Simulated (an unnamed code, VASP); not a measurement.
# One calculation of Hf2TaN3, two programs

The input INCAR:

```
PREC = Accurate
ENCUT = 600
EDIFF = 1E-6
ISMEAR = 0
SIGMA = 0.1
LREAL = False
LASPH = True
NELM = 200
ALGO = Normal
ISIF = 2
LWAVE = False
LCHARG = True
ISPIN = 2
MAGMOM = 0 0 1 0 0 0
LORBIT = 11
LMAXMIX = 4
GGA = PE
LELF = True
LVHAR = True
NBANDS = 36
GGA_COMPAT = False
```

Contents of KPOINTS:

```
Automatic mesh
0
Gamma
  6 6 2
```

File POSCAR:

```
Hf2TaN3
1.0
    3.1053833250      0.0000000000      0.0000000000
    0.0000000000      3.1053833250      0.0000000000
    0.0000000000      0.0000000000      7.9243726724
Hf Ta N
2 1 3
Direct
    0.0000000000      0.0000000000      0.9246435579
    0.5000000000      0.5000000000      0.6143102970
    0.5000000000      0.5000000000      0.2076151837
    0.0000000000      0.0000000000      0.6325907145
    0.0000000000      0.0000000000      0.2158271166
    0.5000000000      0.5000000000      0.9050131403
```

Input for the unnamed code:

```yaml
crystal:
  lattice:
    - [3.105383325, 0.0, 0.0]
    - [0.0, 3.105383325, 0.0]
    - [0.0, 0.0, 7.9243726724]
  atoms:
    - { symbol: Hf, position: [0.0, 0.0, 0.9246435579] }
    - { symbol: Hf, position: [0.5, 0.5, 0.614310297] }
    - { symbol: Ta, position: [0.5, 0.5, 0.2076151837], spin: 1.0 }
    - { symbol: "N", position: [0.0, 0.0, 0.6325907145] }
    - { symbol: "N", position: [0.0, 0.0, 0.2158271166] }
    - { symbol: "N", position: [0.5, 0.5, 0.9050131403] }
basis:
  ecutwfc: 420
kpoints:
  mp_grid: { grid: [6, 6, 2] }
hamiltonian:
  xc: pbe
scf:
  occupations: { method: gaussian, width: 0.1 }
  lower_state_search: "off"
output:
  forces: true
  stress: true
  eigenvalues: true
  populations: true
magnetization:
  spin_polarized: true
```

Change from the starting cell: species swapped into the Dy2CuAg3 type (P4mm, No. 99).

Alike in both runs: task single point; functional PBE; k mesh 6 × 6 × 2; occupations gaussian, width 0.1 eV; collinear spin.

```csv
,VASP,unnamed code
version,VASP 6.6.1,unnamed code
potentials or method,"VASP PAW PBE potentials, release 64 (Hf_pv, Ta_pv, N)","scalar-relativistic, plane waves, PAW"
plane-wave cutoff (eV),600,420
valence electrons in the cell,46,80
```

The unnamed code gave:

| Quantity | Value |
| --- | --- |
| gap on the k mesh at the Fermi level (eV) | none |
| pressure (GPa) | -0.3 |
| traceless stress, the component that is largest in VASP (GPa) | 0.05 |
| rms of the force components (eV/Å) | 0.006 |
| net moment per atom (μB) | 0.00 |

**Question.** Estimate VASP's values.

**Answer.** gap on the k mesh at the Fermi level (eV): none; pressure (GPa): -1.6; traceless stress, the component that is largest in VASP (GPa): 0.25; rms of the force components (eV/Å): 0.026; net moment per atom (μB): 0.00.

Atom by atom the forces differ by 0.025 eV/Å (rms over components). A gap of «none» marks a metal or a gap that the smearing closes. The functional is the same, so the differences come from potentials, cutoffs and numerics. VASP's potentials hold 46 valence electrons a cell and the unnamed code's 80, so a difference there can come from the potentials and not from the codes. The unnamed code's warnings: seeded moment not kept.

The k mesh is coarse, so the values compare programs but aren't converged. Neither program's run includes spin-orbit coupling.

Time and hardware:

- unnamed code: 17 s of wall time on 1 thread of an Intel Xeon 6975P-C (Granite Rapids), started by `dft run input.yaml --threads 1 --pin off --max-ram 2560MiB --backend cpu --events-out ev --progress --plain --runs-dir out`.

Each run was timed once on a shared host, so it is rough. A time includes anything else that the run computed. The unnamed code was a development build. These times show the scale of the cost.
